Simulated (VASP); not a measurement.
# Ir (P6_3/mmc) in VASP: relaxation of cell and atoms with r2SCAN

Aim: the relaxation of cell and atoms of Ir with r2SCAN.

Program: VASP 6.6.1. These are calculated values, not measurements. Logs are shortened: lines on timing, memory, paths and dates and some standing lists are left out, and cuts for length are marked.

### Step 1. The cell of the first run

The structure is hexagonal, space group P6_3/mmc (No. 194). Conventional cell: a = 2.723 Å, b = 2.723 Å, c = 4.441 Å, α = 90.00°, β = 90.00°, γ = 120.00°. Ir (site symmetry -6m2) has 12 Ir at 2.72 Å within 3.6 Å.

This isn't the form of Ir at room conditions, which is fcc.

### Step 2. Relaxation of cell and atoms, r2SCAN

POSCAR

```
Ir
1.0
    2.7232864412      0.0000000000      0.0000000000
   -1.3616432206      2.3584352398      0.0000000000
    0.0000000000      0.0000000000      4.4408142772
Ir
2
Direct
    0.6666666667      0.3333333333      0.7500000000
    0.3333333333      0.6666666667      0.2500000000
```

INCAR.step1

```
SYSTEM = Ir
PREC = Accurate
ENCUT = 600
ISMEAR = 0
SIGMA = 0.1
LREAL = .False.
LASPH = .True.
NELM = 100
GGA = PE
ALGO = Normal
EDIFF = 1E-4
LWAVE = .True.
LCHARG = .False.
```

INCAR.step2

```
SYSTEM = Ir
PREC = Accurate
ENCUT = 600
EDIFF = 1E-6
ISMEAR = 0
SIGMA = 0.1
LREAL = .False.
LASPH = .True.
NELM = 100
ALGO = Normal
ISIF = 3
LWAVE = .False.
LCHARG = .False.
METAGGA = R2SCAN
LMIXTAU = .True.
IBRION = 2
NSW = 80
EDIFFG = -0.01
ISTART = 1
```

KPOINTS

```
regular mesh
0
Gamma
  18 18 10
  0 0 0
```

Potentials or basis: VASP PAW PBE potentials, release 64 (Ir).

The run is started by

```bash
cat potpaw_PBE.64/Ir/POTCAR > POTCAR
cp INCAR.step1 INCAR
mpirun -np 1 vasp_std > vasp.out
cp INCAR.step2 INCAR
mpirun -np 1 vasp_std > vasp.out
```

OUTCAR:

```text
SYSTEM = Ir
   PREC = Accurate
   ENCUT = 600
   EDIFF = 1E-6
   ISMEAR = 0
   LREAL = .False.
   LASPH = .True.
   NELM = 100
   ISIF = 3
   METAGGA = R2SCAN
   IBRION = 2
   NSW = 80
   EDIFFG = -0.01
   ISTART = 1

 ion  position               nearest neighbor table
   1  0.667  0.333  0.750-   2 2.72   2 2.72   2 2.72   2 2.72   2 2.72   2 2.72
   2  0.333  0.667  0.250-   1 2.72   1 2.72   1 2.72   1 2.72   1 2.72   1 2.72

  LATTYP: Found a hexagonal cell.
 ALAT       =     2.7232864412
 C/A-ratio  =     1.6306820355

  Lattice vectors:

 A1 = (   2.7232864412,   0.0000000000,   0.0000000000)
 A2 = (  -1.3616432206,   2.3584352398,   0.0000000000)
 A3 = (   0.0000000000,   0.0000000000,   4.4408142772)

Analysis of symmetry for initial positions (statically):
=====================================================================
 Subroutine PRICEL returns:
 Original cell was already a primitive cell.

 Routine SETGRP: Setting up the symmetry group for a
 hexagonal supercell.

 Subroutine GETGRP returns: Found 24 space group operations
 (whereof 12 operations were pure point group operations)
 out of a pool of 24 trial point group operations.

The static configuration has the point symmetry D_3d.
 The point group associated with its full space group is D_6h.

Analysis of symmetry for dynamics (positions and initial velocities):
=====================================================================
 Subroutine PRICEL returns:
 Original cell was already a primitive cell.

 Routine SETGRP: Setting up the symmetry group for a
 hexagonal supercell.

 Subroutine GETGRP returns: Found 24 space group operations
 (whereof 12 operations were pure point group operations)
 out of a pool of 24 trial point group operations.

The dynamic configuration has the point symmetry D_3d.
 The point group associated with its full space group is D_6h.

 Subroutine INISYM returns: Found 24 space group operations
 (whereof 12 operations are pure point group operations),
 and found     1 'primitive' translations

----------------------------------------------------------------------------------------

                                     Primitive cell

  volume of cell :      28.5220

  direct lattice vectors                    reciprocal lattice vectors
     2.723286441  0.000000000  0.000000000     0.367203385  0.212004973  0.000000000
    -1.361643221  2.358435240  0.000000000     0.000000000  0.424009947  0.000000000
     0.000000000  0.000000000  4.440814277     0.000000000  0.000000000  0.225183927

  length of vectors
     2.723286441  2.723286441  4.440814277     0.424009947  0.424009947  0.225183927

  position of ions in fractional coordinates (direct lattice)
     0.666666667  0.333333333  0.750000000
     0.333333333  0.666666667  0.250000000

  ion indices of the primitive-cell ions
   primitive index   ion index
                 1           1
                 2           2

----------------------------------------------------------------------------------------

 KPOINTS: regular mesh

Automatic generation of k-mesh.
 Grid dimensions read from file:
 generate k-points for:   18   18   10

 Generating k-lattice:

  Cartesian coordinates                     Fractional coordinates (reciprocal lattice)
     0.020400188  0.011778054  0.000000000     0.055555556  0.000000000  0.000000000
     0.000000000  0.023556108  0.000000000     0.000000000  0.055555556  0.000000000
     0.000000000  0.000000000  0.022518393     0.000000000  0.000000000  0.100000000

  Length of vectors
     0.023556108  0.023556108  0.022518393

  Shift w.r.t. Gamma in fractional coordinates (k-lattice)
     0.000000000  0.000000000  0.000000000

 Subroutine IBZKPT returns following result:
 ===========================================

 Found    222 irreducible k-points:

 Following reciprocal coordinates:
            Coordinates               Weight
  0.000000  0.000000  0.000000      1.000000
  0.055556  0.000000  0.000000      6.000000
  0.111111  0.000000  0.000000      6.000000
  0.166667  0.000000  0.000000      6.000000
  0.222222  0.000000  0.000000      6.000000
  0.277778  0.000000  0.000000      6.000000
[... 16 lines left out ...]
  0.333333  0.111111  0.000000     12.000000
  0.388889  0.111111  0.000000     12.000000
 [... further k-points ...]
   k-points           NKPTS =    222   k-points in BZ     NKDIM =    222   number of bands    NBANDS=     13
   number of dos      NEDOS =    301   number of ions     NIONS =      2
   total plane-waves  NPLWV =  20736
   dimension x,y,z NGX =    24 NGY =   24 NGZ =   36
   dimension x,y,z NGXF=    48 NGYF=   48 NGZF=   72
   ions per type =               2
   NGX,Y,Z   is equivalent  to a cutoff of  14.65, 14.65, 13.48 a.u.
   NGXF,Y,Z  is equivalent  to a cutoff of  29.30, 29.30, 26.95 a.u.
 SYSTEM =  Ir
   PREC   = accura    normal or accurate (medium, high low for compatibility)
   ISTART =      1    job   : 0-new  1-cont  2-samecut
   ICHARG =      0    charge: 1-file 2-atom 10-const
   ISPIN  =      1    spin polarized calculation?
   LNONCOLLINEAR =      F non collinear calculations
   LSORBIT =      F    spin-orbit coupling
   LASPH  =      T    aspherical Exc in radial PAW
   ENCUT  =  600.0 eV  44.10 Ry    6.64 a.u.   5.44  5.44  8.87*2*pi/ulx,y,z
   NELM   =    100;   NELMIN=  2; NELMDL=  0     # of ELM steps
   EDIFF  = 0.1E-05   stopping-criterion for ELM
   LREAL  =      F    real-space projection
   EDIFFG = -.1E-01   stopping-criterion for IOM
   NSW    =     80    number of steps for IOM
   IBRION =      2    ionic relax: 0-MD 1-quasi-New 2-CG
   NFREE  =      1    steps in history (QN), initial steepest desc. (CG)
   ISIF   =      3    stress and relaxation
   ISYM   =      2    0-nonsym 1-usesym 2-fastsym
   POTIM  = 0.5000    time-step for ionic-motion
   TEBEG  =    0.0;   TEEND  =   0.0 temperature during run
   PSTRESS=    0.0 pullay stress
   NELECT =      18.0000    total number of electrons
   NUPDOWN=      -1.0000    fix difference up-down
   EMIN   =  10.00;   EMAX   =-10.00  energy-range for DOS
   EFERMI =   0.00;   METHOD = LEGACY
   ISMEAR =     0;   SIGMA  =   0.10  broadening in eV -4-tet -1-fermi 0-gaus
   EFERMI_NEDOS =   21; number of points for ismear=-14 and -15
   IALGO  =     38    algorithm
   IMIX   =      4    mixing-type and parameters
     AMIX     =   0.40;   BMIX     =  1.00
     AMIX_MAG =   1.60;   BMIX_MAG =  1.00
  volume/ion in A,a.u.               =      14.26        96.24
  Fermi-wavevector in a.u.,A,eV,Ry     =   1.404233  2.653615 26.828907  1.971869
  Thomas-Fermi vector in A             =   2.526815
   LORBIT       =      0    0 simple, 1 ext, 2 COOP (PROOUT), +10 PAW based schemes
   METAGGA = R2SCAN    functional components
   LHFCALC =     F    Hartree Fock is set to
   AEXX    =    0.0000 exact exchange contribution
   IVDW    =     0    specifies the selected vdW correction
   LEPSILON=     F    determine dielectric tensor
   LRPA    =     F    only Hartree local field effects (RPA)
 conjugate gradient relaxation of ions
 non-spin polarized calculation
 Gauss-broadening in eV      SIGMA  =   0.10
  energy-cutoff  :      600.00
  volume of cell :       28.52
 maximum number of plane-waves:       989
 NGX is ok and might be reduce to    24
   NGX = 11   NGY = 11   NGZ = 17

--------------------------------------- Ionic step        1  -------------------------------------------

 number of electron      18.0000000 magnetization

 Free energy of the ion-electron system (eV)
  ---------------------------------------------------
  ext. energy  EPLUGINS =         0.00000000
  ---------------------------------------------------
  free energy    TOTEN  =      -104.56019661 eV

  energy without entropy =     -104.55033254  energy(sigma->0) =     -104.55526457

------------------------ aborting loop because EDIFF is reached ----------------------------------------

  FORCE on cell =-STRESS in cart. coord.  units (eV):
  Direction    XX          YY          ZZ          XY          YZ          ZX
  --------------------------------------------------------------------------------------
  -------------------------------------------------------------------------------------
  Total        0.5881352      0.5881352      0.1726559     -0.0000000      0.0000000      0.0000000
  in kB       33.0375532     33.0375532      9.6986658     -0.0000000      0.0000000      0.0000000
  external PRESSURE =      25.2579241 kB  Pullay stress =       0.0000000 kB
[... 21 lines left out ...]
  energy  without entropy=     -104.5503325354  energy(sigma->0) =     -104.55526457

--------------------------------------- Ionic step        2  -------------------------------------------

 number of electron      17.9999998 magnetization

 E-fermi :   9.6297     XC(G=0): -15.0571

 val. band max:        9.6215809643   @ k =   0.3333   0.1111   0.2000
 cond. band min:       9.6421967796   @ k =   0.2222   0.1667   0.2000
 fundamental gap:      0.0206158153
 Fermi energy:         9.6296586836

 k-point     1 :       0.0000    0.0000    0.0000
  band No.  band energies     occupation
      1      -1.6024      2.00000
      2       1.5335      2.00000
      3       5.7979      2.00000
      4       5.8554      2.00000
      5       5.8554      2.00000
      6       6.5008      2.00000
      7       6.5008      2.00000
      8       7.2309      2.00000
      9       7.2309      2.00000
     10       8.9842      2.00000
     11       9.8746      0.00053
     12       9.8746      0.00053
     13      16.7648      0.00000
[... 473 lines left out ...]
  energy  without entropy=     -104.5525754635  energy(sigma->0) =     -104.55749078

--------------------------------------- Ionic step        5  -------------------------------------------

 number of electron      17.9999999 magnetization

 Free energy of the ion-electron system (eV)
  ---------------------------------------------------
  ext. energy  EPLUGINS =         0.00000000
  ---------------------------------------------------
  free energy    TOTEN  =      -104.56251825 eV

  energy without entropy =     -104.55263645  energy(sigma->0) =     -104.55757735

 E-fermi :  10.0675     XC(G=0): -15.2343

 val. band max:       10.0617970600   @ k =   0.3889   0.0000   0.0000
 cond. band min:      10.0715652443   @ k =   0.3333   0.3333   0.1000
 fundamental gap:      0.0097681842
 Fermi energy:        10.0674674045

 k-point     1 :       0.0000    0.0000    0.0000
  band No.  band energies     occupation
      1      -1.4491      2.00000
      2       1.6847      2.00000
      3       6.0458      2.00000
      4       6.1413      2.00000
      5       6.1413      2.00000
      6       6.8073      2.00000
      7       6.8073      2.00000
      8       7.6075      2.00000
      9       7.6075      2.00000
     10       9.3109      2.00000
     11      10.3268      0.00024
     12      10.3268      0.00024
     13      17.3974      0.00000
[... 397 lines left out ...]
  FREE ENERGIE OF THE ION-ELECTRON SYSTEM (eV)
  ---------------------------------------------------
  free  energy   TOTEN  =      -104.5625182527 eV

  energy  without entropy=     -104.5526364534  energy(sigma->0) =     -104.55757735

 reached required accuracy - stopping structural energy minimisation
```

Run time: 6.5 min. Hardware: 1 thread of Intel Xeon 6975P-C (Granite Rapids), shared host; peak memory 0.25 GiB.

Results:

| Quantity | Value |
| --- | --- |
| Free energy | -104.5625 eV |
| Relaxed volume | 14.36 Å³/atom |
| Relaxed cell | a = 2.735 Å, b = 2.735 Å, c = 4.432 Å, α = 90.00°, β = 90.00°, γ = 120.00° |
| Space group after relaxing (to 0.1 Å) | P6_3/mmc (No. 194) |
| Energy gained by relaxing | 1.2 meV/atom |
| Ionic steps | 5 |
| Pressure after relaxing | 0.0 GPa |
| Band gap on the k mesh | zero (bands 9 and 10 overlap by 3.37 eV) |

The path:
```
step  energy change (eV)  largest force (eV/Å)  pressure (GPa)  volume (Å³)
   1              0.0000                0.0000            2.53        28.52
   2              0.0194                0.0000           -8.96        29.46
   3             -0.0020                0.0000           -0.31        28.74
   4             -0.0022                0.0000            0.18        28.70
   5             -0.0023                0.0000           -0.01        28.71
```

Final structure:
```
Ir
1.0
     2.73505    0.00000    0.00000
    -1.36752    2.36862    0.00000
     0.00000    0.00000    4.43229
Ir
2
Direct
  0.66667 0.33333 0.75000
  0.33333 0.66667 0.25000
```

Levels at points of the mesh, in eV from the Fermi level:
| k point | band 5 | band 6 | band 7 | band 8 | band 9 | band 10 | band 11 | band 12 | band 13 |
| --- | --- | --- | --- | --- | --- | --- | --- | --- | --- |
| (0.00, 0.00, 0.00) | -3.93 | -3.26 | -3.26 | -2.46 | -2.46 | -0.76 | 0.26 | 0.26 | 7.33 |
| (0.50, 0.00, 0.00) | -3.67 | -3.51 | -3.05 | 0.70 | 0.96 | 1.12 | 3.03 | 4.54 | 8.62 |
| (0.00, 0.00, 0.50) | -4.06 | -4.06 | -4.06 | -4.06 | -0.51 | -0.51 | -0.51 | -0.51 | 14.38 |
| (0.50, 0.00, 0.50) | -2.20 | -2.20 | -0.97 | -0.97 | 0.95 | 0.95 | 2.08 | 2.08 | 7.96 |

Caveat: the PAW data sets were made with another functional, which shifts forces and pressure a little; spin-orbit coupling is left out, which moves the levels of the heavy elements.
